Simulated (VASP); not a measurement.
A run of VASP 6.6.1 is set up as follows.

File INCAR:

```
SYSTEM = GaBiSe4
ALGO = Normal ; EDIFF = 1E-6
ENCUT = 500 ; GGA = PE
GGA_COMPAT = .False. ; ISIF = 2
ISMEAR = 0 ; LASPH = .True.
LCHARG = .False. ; LREAL = .False.
LWAVE = .False. ; NBANDS = 35
NELM = 120 ; PREC = Accurate
SIGMA = 0.15
```

Contents of KPOINTS:

```
k-points
0
Gamma
  3 3 3
  0 0 0
```

Contents of POSCAR:

```
GaBiSe4
1.0
    0.0000000000      4.1480074889      4.1480074889
    4.1480074889      0.0000000000      4.1480074889
    4.1480074889      4.1480074889      0.0000000000
Ga Bi Se
1 1 4
Direct
    0.2500000000      0.2500000000      0.2500000000
    0.0000000000      0.0000000000      0.0000000000
    0.1092415625      0.6302528125      0.6302528125
    0.6302528125      0.6302528125      0.6302528125
    0.6302528125      0.1092415625      0.6302528125
    0.6302528125      0.6302528125      0.1092415625
```

Potentials or basis: VASP PAW PBE potentials, release 64 (Ga_d, Bi_d, Se).

Launch:

```sh
$ cat potpaw_PBE.64/Ga_d/POTCAR potpaw_PBE.64/Bi_d/POTCAR potpaw_PBE.64/Se/POTCAR > POTCAR
$ mpirun -np 1 vasp_std > vasp.out
```

**Question.** Predict the band gap on the k mesh.

**Answer.** Zero (bands 26 and 27 overlap by 1.18 eV).

**Question.** What does it give for the pressure?

**Answer.** 0.5 GPa.

**Question.** What does it give for the largest force?

**Answer.** 0.081 eV/Å.

Forces on the atoms (eV/Å):
```
Ga   0.000  0.000  0.000
Bi   0.000  0.000  0.000
Se  -0.047  0.047  0.047
Se  -0.047 -0.047 -0.047
Se   0.047 -0.047  0.047
Se   0.047  0.047 -0.047
```

Caveat: the k points lie up to 0.44 Å⁻¹ apart, too coarse for converged energies and pressures of a metal; spin-orbit coupling is left out, which moves the levels of the heavy elements.

The PBE single point behind this (6 atoms in its input) took 27 s on one MPI rank of Intel Xeon 8481C. The host was shared with other jobs.
